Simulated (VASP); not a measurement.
# SiTe7 (P1) in VASP: single point with PBE

Aim: the single point of SiTe7 with PBE.

All numbers are computed with VASP 6.6.1; they aren't measurements. Logs are shortened: lines on timing, memory, paths and dates and some standing lists are left out, and cuts for length are marked.

## Step 1: The cell of the first run

The typed cell holds 8 atoms: a = 6.587 Å, b = 6.263 Å, c = 6.255 Å, α = 90.15°, β = 86.17°, γ = 86.54°.

## Step 2: Single point, PBE

The input, INCAR:

```
PREC     = Accurate       # precision mode
ENCUT    = 500            # plane-wave cutoff, eV
EDIFF    = 1E-6           # SCF threshold, eV
ISMEAR   = 0              # smearing method
SIGMA    = 0.2            # smearing width, eV
LREAL    = F              # projectors in reciprocal space
LASPH    = T              # aspherical terms in the spheres
NELM     = 120            # most SCF steps
ALGO     = Normal         # electronic algorithm
ISIF     = 2              # what is computed and relaxed
LWAVE    = F              # write WAVECAR
LCHARG   = F              # write CHGCAR
GGA      = PE             # functional
NBANDS   = 33             # bands
GGA_COMPAT= F
```

The input, KPOINTS:

```
Automatic mesh
0
Gamma
  3 3 3
```

The input, POSCAR:

```
SiTe7
1.0
    4.5215382620      2.5946565923      4.0271336339
   -4.2840153667      2.6471889738      3.7230055296
    0.1647075987     -5.0182368880      3.7309862162
Si Te
1 7
Direct
    0.9716770043      0.9861986627      0.9865902037
   -0.0046841425      0.0021379325      0.5490238668
   -0.0050484485      0.5488264747      0.0010487254
    0.5582638512      0.0114815832      0.0128533262
    0.4996334569      0.0122254439      0.5200941804
    0.5314836242      0.5072084062      0.5068564313
    0.4998835527      0.5201711555      0.0127771198
    0.0358011015      0.4987603413      0.4977661463
```

Potentials or basis: VASP PAW PBE potentials, release 64 (Si, Te).

The run is started by

```bash
cat potpaw_PBE.64/Si/POTCAR potpaw_PBE.64/Te/POTCAR > POTCAR
mpirun -np 1 vasp_std > vasp.out
```

OUTCAR:

```text
PREC = Accurate
   ENCUT = 500
   EDIFF = 1E-6
   ISMEAR = 0
   LREAL = F
   LASPH = T
   NELM = 120
   ISIF = 2
   GGA = PE

 ion  position               nearest neighbor table
   1  0.972  0.986  0.987-   4 2.71   2 2.73   3 2.74
   2  0.995  0.002  0.549-   1 2.73   8 3.15   8 3.16   5 3.28   5 3.32
   3  0.995  0.549  0.001-   1 2.74   8 3.15   8 3.15   7 3.27   7 3.33
   4  0.558  0.011  0.013-   1 2.71   7 3.12   5 3.13   5 3.17   7 3.19
   5  0.500  0.012  0.520-   6 3.12   4 3.13   6 3.16   4 3.17   2 3.28   2 3.32
   6  0.531  0.507  0.507-   7 3.11   5 3.12   5 3.16   7 3.16   8 3.27   8 3.32
   7  0.500  0.520  0.013-   6 3.11   4 3.12   6 3.16   4 3.19   3 3.27   3 3.33
   8  0.036  0.499  0.498-   3 3.15   2 3.15   3 3.15   2 3.16   6 3.27   6 3.32

  LATTYP: Found a triclinic cell.
 ALAT       =     8.7764357153
 B/A-ratio  =     0.7127500186
 C/A-ratio  =     0.7135790341
 COS(alpha) =     0.0025359899
 COS(beta)  =     0.0471325964
 COS(gamma) =     0.6626716491

  Lattice vectors:

 A1 = (   4.3568306633,   7.6128934803,   0.2961474177)
 A2 = (  -0.1647075987,   5.0182368880,  -3.7309862162)
 A3 = (  -4.2840153667,   2.6471889738,   3.7230055296)

Analysis of symmetry for initial positions (statically):
=====================================================================
 Subroutine PRICEL returns:
 Original cell was already a primitive cell.

 Routine SETGRP: Setting up the symmetry group for a
 triclinic supercell.

 Subroutine GETGRP returns: Found  1 space group operations
 (whereof  1 operations were pure point group operations)
 out of a pool of  2 trial point group operations.

The static configuration has the point symmetry C_1 .

Analysis of symmetry for dynamics (positions and initial velocities):
=====================================================================
 Subroutine PRICEL returns:
 Original cell was already a primitive cell.

 Routine SETGRP: Setting up the symmetry group for a
 triclinic supercell.

 Subroutine GETGRP returns: Found  1 space group operations
 (whereof  1 operations were pure point group operations)
 out of a pool of  2 trial point group operations.

The dynamic configuration has the point symmetry C_1 .

 Subroutine INISYM returns: Found  1 space group operations
 (whereof  1 operations are pure point group operations),
 and found     1 'primitive' translations

----------------------------------------------------------------------------------------

                                     Primitive cell

  volume of cell :     257.0164

  direct lattice vectors                    reciprocal lattice vectors
     4.521538262  2.594656592  4.027133634     0.111119570  0.064574911  0.081948832
    -4.284015367  2.647188974  3.723005530    -0.116295074  0.063056283  0.089945668
     0.164707599 -5.018236888  3.730986216    -0.003893382 -0.132621955  0.089818848

  length of vectors
     6.587439289  6.262680520  6.255404719     0.152424043  0.159971442  0.160222242

  position of ions in fractional coordinates (direct lattice)
     0.971677004  0.986198663  0.986590204
     0.995315858  0.002137932  0.549023867
     0.994951552  0.548826475  0.001048725
     0.558263851  0.011481583  0.012853326
     0.499633457  0.012225444  0.520094180
     0.531483624  0.507208406  0.506856431
     0.499883553  0.520171156  0.012777120
     0.035801101  0.498760341  0.497766146

  ion indices of the primitive-cell ions
   primitive index   ion index
                 1           1
                 2           2
                 3           3
                 4           4
                 5           5
                 6           6
                 7           7
                 8           8

----------------------------------------------------------------------------------------

 KPOINTS: Automatic mesh

Automatic generation of k-mesh.
 Grid dimensions read from file:
 generate k-points for:    3    3    3

 Generating k-lattice:

  Cartesian coordinates                     Fractional coordinates (reciprocal lattice)
     0.037039857  0.021524970  0.027316277     0.333333333 -0.000000000 -0.000000000
    -0.038765025  0.021018761  0.029981889    -0.000000000  0.333333333 -0.000000000
    -0.001297794 -0.044207318  0.029939616     0.000000000  0.000000000  0.333333333

  Length of vectors
     0.050808014  0.053323814  0.053407414

  Shift w.r.t. Gamma in fractional coordinates (k-lattice)
     0.000000000  0.000000000  0.000000000

 Subroutine IBZKPT returns following result:
 ===========================================

 Found     14 irreducible k-points:

 Following reciprocal coordinates:
            Coordinates               Weight
  0.000000  0.000000  0.000000      1.000000
  0.333333  0.000000  0.000000      2.000000
 -0.000000  0.333333  0.000000      2.000000
  0.333333  0.333333  0.000000      2.000000
 -0.333333  0.333333  0.000000      2.000000
 -0.000000  0.000000  0.333333      2.000000
  0.333333 -0.000000  0.333333      2.000000
 -0.333333  0.000000  0.333333      2.000000
 -0.000000  0.333333  0.333333      2.000000
  0.333333  0.333333  0.333333      2.000000
 -0.333333  0.333333  0.333333      2.000000
  0.000000 -0.333333  0.333333      2.000000
  0.333333 -0.333333  0.333333      2.000000
 -0.333333 -0.333333  0.333333      2.000000
   k-points           NKPTS =     14   k-points in BZ     NKDIM =     14   number of bands    NBANDS=     33
   number of dos      NEDOS =    301   number of ions     NIONS =      8
   total plane-waves  NPLWV = 110592
   dimension x,y,z NGX =    48 NGY =   48 NGZ =   48
   dimension x,y,z NGXF=    96 NGYF=   96 NGZF=   96
   ions per type =               1   7
   NGX,Y,Z   is equivalent  to a cutoff of  12.11, 12.74, 12.76 a.u.
   NGXF,Y,Z  is equivalent  to a cutoff of  24.23, 25.48, 25.51 a.u.
 SYSTEM =  unknown system
   PREC   = accura    normal or accurate (medium, high low for compatibility)
   ISTART =      0    job   : 0-new  1-cont  2-samecut
   ICHARG =      2    charge: 1-file 2-atom 10-const
   ISPIN  =      1    spin polarized calculation?
   LNONCOLLINEAR =      F non collinear calculations
   LSORBIT =      F    spin-orbit coupling
   LASPH  =      T    aspherical Exc in radial PAW
   ENCUT  =  500.0 eV  36.75 Ry    6.06 a.u.  12.01 11.42 11.41*2*pi/ulx,y,z
   NELM   =    120;   NELMIN=  2; NELMDL= -5     # of ELM steps
   EDIFF  = 0.1E-05   stopping-criterion for ELM
   LREAL  =      F    real-space projection
   EDIFFG = 0.1E-04   stopping-criterion for IOM
   NSW    =      0    number of steps for IOM
   IBRION =     -1    ionic relax: 0-MD 1-quasi-New 2-CG
   NFREE  =      0    steps in history (QN), initial steepest desc. (CG)
   ISIF   =      2    stress and relaxation
   ISYM   =      2    0-nonsym 1-usesym 2-fastsym
   POTIM  = 0.5000    time-step for ionic-motion
   TEBEG  =    0.0;   TEEND  =   0.0 temperature during run
   PSTRESS=    0.0 pullay stress
   NELECT =      46.0000    total number of electrons
   NUPDOWN=      -1.0000    fix difference up-down
   EMIN   =  10.00;   EMAX   =-10.00  energy-range for DOS
   EFERMI =   0.00;   METHOD = LEGACY
   ISMEAR =     0;   SIGMA  =   0.20  broadening in eV -4-tet -1-fermi 0-gaus
   EFERMI_NEDOS =   21; number of points for ismear=-14 and -15
   IALGO  =     38    algorithm
   IMIX   =      4    mixing-type and parameters
     AMIX     =   0.40;   BMIX     =  1.00
     AMIX_MAG =   1.60;   BMIX_MAG =  1.00
  volume/ion in A,a.u.               =      32.13       216.80
  Fermi-wavevector in a.u.,A,eV,Ry     =   0.922587  1.743436 11.580819  0.851166
  Thomas-Fermi vector in A             =   2.048130
   LORBIT       =      0    0 simple, 1 ext, 2 COOP (PROOUT), +10 PAW based schemes
   GGA     = PE    functional components
   LHFCALC =     F    Hartree Fock is set to
   AEXX    =    0.0000 exact exchange contribution
   IVDW    =     0    specifies the selected vdW correction
   LEPSILON=     F    determine dielectric tensor
   LRPA    =     F    only Hartree local field effects (RPA)
 non-spin polarized calculation
 Gauss-broadening in eV      SIGMA  =   0.20
  energy-cutoff  :      500.00
  volume of cell :      257.02
 maximum number of plane-waves:      6546
   NGX = 25   NGY = 23   NGZ = 23

 number of electron      45.9999998 magnetization

 Free energy of the ion-electron system (eV)
  ---------------------------------------------------
  ext. energy  EPLUGINS =         0.00000000
  ---------------------------------------------------
  free energy    TOTEN  =       -25.80930765 eV

  energy without entropy =      -25.70407105  energy(sigma->0) =      -25.75668935

 E-fermi :   6.1173     XC(G=0):  -9.1546

 val. band max:        6.0767017860   @ k =   0.3333   0.3333   0.0000
 cond. band min:       6.1479633928   @ k =  -0.0000   0.3333   0.3333
 fundamental gap:      0.0712616068
 Fermi energy:         6.1173012756

 k-point     1 :       0.0000    0.0000    0.0000
  band No.  band energies     occupation
      1      -7.4713      2.00000
      2      -6.0343      2.00000
      3      -5.5993      2.00000
      4      -5.3773      2.00000
      5      -4.1728      2.00000
      6      -3.9646      2.00000
[... 25 lines left out ...]
     32      10.0108      0.00000
     33      10.4130      0.00000

 k-point     2 :       0.3333    0.0000    0.0000
  band No.  band energies     occupation
      1      -7.2290      2.00000
      2      -6.4313      2.00000
      3      -5.3273      2.00000
      4      -5.2805      2.00000
      5      -4.6315      2.00000
      6      -4.0878      2.00000
[... 25 lines left out ...]
     32      10.0099      0.00000
     33      10.3534      0.00000
[... 394 lines left out ...]
     32       8.5101      0.00000
     33      10.7240      0.00000

 k-point    14 :      -0.3333   -0.3333    0.3333
  band No.  band energies     occupation
      1      -6.5579      2.00000
      2      -5.9663      2.00000
      3      -5.7244      2.00000
      4      -5.4295      2.00000
      5      -5.0475      2.00000
      6      -4.8386      2.00000
[... 25 lines left out ...]
     32       8.5224      0.00000
     33      10.7534      0.00000

------------------------ aborting loop because EDIFF is reached ----------------------------------------

  FORCE on cell =-STRESS in cart. coord.  units (eV):
  Direction    XX          YY          ZZ          XY          YZ          ZX
  --------------------------------------------------------------------------------------
  -------------------------------------------------------------------------------------
  Total       -0.0397489     -0.0404820      0.0770440      0.0611054      0.0640828      0.1082447
  in kB       -0.2477849     -0.2523552      0.4802735      0.3809164      0.3994763      0.6747710
  external PRESSURE =      -0.0066222 kB  Pullay stress =       0.0000000 kB

 VOLUME and BASIS-vectors are now :
 -----------------------------------------------------------------------------
  energy-cutoff  :      500.00
  volume of cell :      257.02
      direct lattice vectors                 reciprocal lattice vectors
     4.521538262  2.594656592  4.027133634     0.111119570  0.064574911  0.081948832
    -4.284015367  2.647188974  3.723005530    -0.116295074  0.063056283  0.089945668
     0.164707599 -5.018236888  3.730986216    -0.003893382 -0.132621955  0.089818848

 POSITION                                       TOTAL-FORCE (eV/Angst)
 -----------------------------------------------------------------------------------
      0.33108      0.18088     11.26565        -0.009900     -0.004436      0.021151
      4.58163     -0.16697      6.06463         0.002972      0.013970     -0.018513
      2.14770      4.02914      6.05400         0.011009     -0.004717     -0.004831
      2.47714      1.41440      2.33890        -0.024055     -0.001738     -0.014761
      2.29240     -1.28122      3.99807         0.021422     -0.004871      0.010053
      0.31372      0.17817      5.91977        -0.017809     -0.012978      0.012864
      0.03393      2.60990      3.99737         0.011016      0.014561     -0.005691
     -1.89284     -1.08470      3.85822         0.005344      0.000210     -0.000271
 -----------------------------------------------------------------------------------
    total drift:                                0.000126      0.000130     -0.000237

  FREE ENERGIE OF THE ION-ELECTRON SYSTEM (eV)
  ---------------------------------------------------
  free  energy   TOTEN  =       -25.8093076514 eV

  energy  without entropy=      -25.7040710511  energy(sigma->0) =      -25.75668935
```

Run time: 3 min. Hardware: 1 thread of Intel Xeon 8481C, shared host; peak memory 0.36 GiB.

What came out:

| Item | Value |
| --- | --- |
| Free energy | -25.8093 eV |
| Pressure | 0.0 GPa |
| Largest force | 0.028 eV/Å |
| Band gap on the k mesh | zero (bands 23 and 24 overlap by 1.66 eV) |

Forces on the atoms (eV/Å):
```
Si  -0.010 -0.004  0.021
Te   0.003  0.014 -0.019
Te   0.011 -0.005 -0.005
Te  -0.024 -0.002 -0.015
Te   0.021 -0.005  0.010
Te  -0.018 -0.013  0.013
Te   0.011  0.015 -0.006
Te   0.005  0.000  0.000
```

Stress tensor (GPa, compression positive):
```
-0.02  0.04  0.07
 0.04 -0.03  0.04
 0.07  0.04  0.05
```

Caveat: spin-orbit coupling is left out, which moves the levels of the heavy elements.

The gap in the log of VASP goes by the Fermi energy; the results here count the filled bands.